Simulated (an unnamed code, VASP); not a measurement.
Be in VASP and in the unnamed code

```
CELL_PARAMETERS angstrom
-1.34135 1.34135 5.70167
1.34135 -1.34135 5.70167
1.34135 1.34135 -5.70167
ATOMIC_POSITIONS crystal
Be 0.88905 0.88905 0.00000
Be 0.11095 0.11095 0.00000
Be 0.50000 0.50000 0.00000
Be 0.30556 0.30556 0.00000
Be 0.69444 0.69444 0.00000
```

Alike in both runs: task relaxation of cell and atoms; functional PBE; k mesh 8 × 8 × 8; occupations gaussian, width 0.1 eV; no spin polarisation.

```csv
,VASP,unnamed code
version,VASP 6.6.1,unnamed code
potentials or method,"VASP PAW PBE potentials, release 64 (Be)","scalar-relativistic, plane waves, PAW"
plane-wave cutoff (eV),600,420
valence electrons in the cell,10,10
```

```tsv
	VASP	unnamed code	unnamed code less VASP
gap on the k mesh at the Fermi level, each at its own relaxed structure (eV)	none	none	-
relaxed volume (Å³/atom)	7.84	7.82	-0.018
relaxed length of the cell vector where the two differ most in proportion (Å)	6.556	6.551	-0.0048
```

A gap of «none» marks a metal or a gap that the smearing closes.

The k mesh is coarse, so the values compare programs but aren't converged.

Run times:

|  | VASP | unnamed code |
| --- | --- | --- |
| wall time | not given | 27 s |
| run on | 1 core | 1 thread |
| processor | Intel Xeon Platinum 8488C (Sapphire Rapids) | Intel Xeon at 2.5 GHz (Skylake/Cascade Lake) |
| launch command | `mpirun -np 1 vasp_std > vasp.out` | `dft run input.yaml --threads 1 --pin off --max-ram 2560MiB --backend cpu --events-out ev --progress --plain --runs-dir out` |

Each run was timed once on a shared host, so it is rough. The unnamed code's time covers its whole relaxation, of 7 steps. The unnamed code was a development build.
